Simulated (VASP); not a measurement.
## Co: relaxation of cell and atoms with BLYP

The system is Co.

```
Co
1.0
     2.28685    0.00000    0.00000
     0.00000    2.28685    0.00000
     0.00000    0.00000    2.28685
Co
1
Cartesian
  0.0000 0.0000 0.0000
```

This isn't the form of Co at room conditions, which is hcp.

```
Program                : VASP 6.6.1
Task                   : relaxation of cell and atoms
Functional             : BLYP
Potentials or basis    : VASP PAW PBE potentials, release 64 (Co_sv)
Cutoff                 : 690 eV
k mesh                 : 14 × 14 × 14
Occupations            : fermi-dirac, width 0.05 eV
Spin                   : collinear spin, ferromagnetic start
Starting moments       : [1.7] μB
Dipole correction      : no
Further INCAR settings : ALGO = Normal; EDIFF = 1e-07; IBRION = 2; EDIFFG = -0.01; NSW = 80; ISIF = 3
```

```yaml
Relaxed_volume: 13.30 Å³/atom
Relaxed_cell: a = 2.369 Å, b = 2.369 Å, c = 2.369 Å, α = 90.00°, β = 90.00°, γ = 90.00°
Space_group_after_relaxing_to_0.1_Å: Pm-3m (No. 221)
Energy_gained_by_relaxing: 62.8 meV/atom
Ionic_steps: 3
Pressure_after_relaxing: -0.1 GPa
Net_moment: 1.87 μB per cell
Site_moments: Co +1.86 μB
Valence_electrons_inside_the_program's_atomic_spheres: Co 15.09
```

Step by step:
| step | energy change (eV) | largest force (eV/Å) | pressure (GPa) | volume (Å³) |
| --- | --- | --- | --- | --- |
| 1 | 0.0000 | 0.0000 | 15.56 | 11.96 |
| 2 | -0.0433 | 0.0000 | -7.53 | 14.08 |
| 3 | -0.0628 | 0.0000 | -0.07 | 13.30 |

Final structure:
```
CELL_PARAMETERS angstrom
2.36923 0.00000 0.00000
0.00000 2.36923 0.00000
0.00000 0.00000 2.36923
ATOMIC_POSITIONS crystal
Co 0.00000 0.00000 0.00000
```

Levels at points of the mesh, in eV from the Fermi level:
Spin up:
```tsv
k point	band 7	band 8	band 9	band 10	band 11	band 12
(0.00, 0.00, 0.00)	-4.17	-1.16	-1.16	-1.16	18.37	18.37
(0.50, 0.00, 0.00)	-2.20	-2.20	-1.07	-1.06	3.25	23.22
(0.50, 0.50, 0.00)	-1.99	-1.99	-0.09	4.83	4.83	10.68
(0.50, 0.50, 0.50)	-4.03	-0.04	-0.04	11.07	11.07	11.07
```
Spin down:
```csv
k point,band 4,band 5,band 6,band 7,band 8,band 9,band 10,band 11
"(0.00, 0.00, 0.00)",-56.97,-7.72,-2.89,-2.89,1.14,1.14,1.14,18.73
"(0.50, 0.00, 0.00)",-56.94,-3.50,-2.40,-0.98,-0.07,-0.07,1.24,4.41
"(0.50, 0.50, 0.00)",-56.92,-3.38,-2.09,0.18,0.18,1.60,5.02,5.02
"(0.50, 0.50, 0.50)",-57.20,-2.29,-2.29,-2.29,1.66,1.66,11.43,11.43
```

It took 86 s on 1 thread of Intel(R) Xeon(R) Platinum 8488C (Sapphire Rapids) (shared host), peak memory 0.16 GiB.

Caveat: the PAW data sets were made with another functional, which shifts forces and pressure a little.
